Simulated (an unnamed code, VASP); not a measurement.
TaTeS: VASP beside the unnamed code

```
Ta S Te
1.0
     3.48590    0.00000    0.00000
    -1.74295    3.01888    0.00000
     0.00000    0.00000   32.00000
Ta S Te
1 1 1
Direct
  0.00000 0.00000 0.50550
  0.33333 0.66667 0.55001
  0.33333 0.66667 0.44449
```

Alike in both runs: functional PBE; dispersion D3(BJ); k mesh 15 × 15 × 1; occupations gaussian, width 0.1 eV; no spin polarisation.

The unnamed code relaxed the structure, and its values are those at the end. VASP's run is a single point on that final structure, the one shown.

|  | VASP | unnamed code |
| --- | --- | --- |
| version | VASP 6.6.1 | unnamed code |
| potentials or method | VASP PAW PBE potentials, release 64 (Ta_pv, S, Te) | scalar-relativistic, plane waves, PAW |
| plane-wave cutoff (eV) | 400 | 420 |
| valence electrons in the cell | 23 | 35 |

```csv
,VASP,unnamed code,unnamed code less VASP
gap on the k mesh at the Fermi level (eV),none,none,-
rms of the force components (eV/Å),0.008,0.001,-0.0072
```

A gap of «none» marks a metal or a gap that the smearing closes. VASP's potentials hold 23 valence electrons a cell and the unnamed code's 35, so a difference there can come from the potentials and not from the codes.

Spin-orbit coupling is off throughout.
